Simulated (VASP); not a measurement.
TiO2 (rutile type), 6 atoms in the cell. The structure is tetragonal, space group P4_2/mnm (No. 136). Conventional cell: a = 4.263 Å, b = 4.263 Å, c = 2.813 Å, α = 90.00°, β = 90.00°, γ = 90.00°. Ti (site symmetry mmm) has 6 O at 1.83 to 1.84 Å within 2.4 Å. O (site symmetry m2m) has 3 Ti at 1.83 to 1.84 Å and 1 O at 2.35 Å within 2.4 Å. 

```yaml
Program: VASP 6.6.1
Task: relaxation of cell and atoms
Functional: PBE
Potentials_or_basis: VASP PAW PBE potentials, release 64 (Ti_sv, O)
Cutoff: 600 eV
k_mesh: 8 × 8 × 11
Occupations: fermi-dirac, width 0.1 eV
Spin: no spin polarisation
Target_pressure: 81 GPa
Dipole_correction: no
Further_INCAR_settings: ALGO = Normal; EDIFF = 1e-07; IBRION = 2; EDIFFG = -0.005; NSW = 60; ISIF = 3
```

Potentials or basis: VASP PAW PBE potentials, release 64 (Ti_sv, O).

Launch:

```console
$ cat potpaw_PBE.64/Ti_sv/POTCAR potpaw_PBE.64/O/POTCAR > POTCAR
$ mpirun -np 1 vasp_std > vasp.out
```

Hardware: 1 thread of Intel(R) Xeon(R) 6975P-C (Granite Rapids), on a shared host.

Question: How long does it take, and how much memory?

Answer: Wall time 5.9 min on 1 thread of Intel(R) Xeon(R) 6975P-C (Granite Rapids), with other jobs on the host, peak memory 0.27 GiB. Counts: scf iterations 81, k points 90, ion steps 10.
